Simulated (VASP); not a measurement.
Runs of VASP 6.6.1 on PbSe2. The structure is that of space group Fm-3m (No. 225), or close to it. The cells are those of the table. 

```tsv
task	level	cell	cutoff (eV)	gap on the mesh (eV)	pressure (GPa)	relaxed volume (Å³/atom)
relaxation of cell and atoms	r2SCAN	relaxed from a = 5.036 Å, angles 60.0°, 3 atoms	600	none	0.0	(a)
single point	r2SCAN	a = 5.001 Å, angles 60.0°, 3 atoms	520	none	0.0	-
relaxation of cell and atoms	PBE	relaxed from a = 4.774 Å, angles 60.0°, 3 atoms	600	none	0.0	30.09
single point	PBE	a = 5.036 Å, angles 60.0°, 3 atoms	520	none	0.0	-
```

Alike in all rows: potentials or basis VASP PAW PBE potentials, release 64 (Pb_d, Se); no spin polarisation; k mesh 6 × 6 × 6; smearing fermi-dirac 0.02 eV.

Task: Fill in the values left out.

Result: (a) 29.50.

Caveats: the structure was generated, so it needn't be the stable form of PbSe2; spin-orbit coupling is left out, which moves the levels of the heavy elements; the PAW data sets were made with another functional, which shifts forces and pressure a little (at least some runs); the volume moved by over 15 % at a fixed basis, so the end points are rough (at least some runs).

A k mesh can miss the band edges, and the runs leave out spin-orbit coupling on Pb, Se.

A gap of «none» marks levels without a gap at the run's occupations.

Wall-clock times with 3 atoms in the input: PBE single point, 41 s; PBE cell relaxation, 92 s; r2SCAN single point, 2.7 min; r2SCAN cell relaxation, 5.9 min. They ran on one MPI rank of Intel Xeon Platinum 8259CL (Skylake/Cascade Lake). Launch command: `mpirun -np 1 vasp_std > vasp.out`. The times give a sense of scale, and aren't a controlled comparison. The hosts were shared with other jobs, which can slow a run.
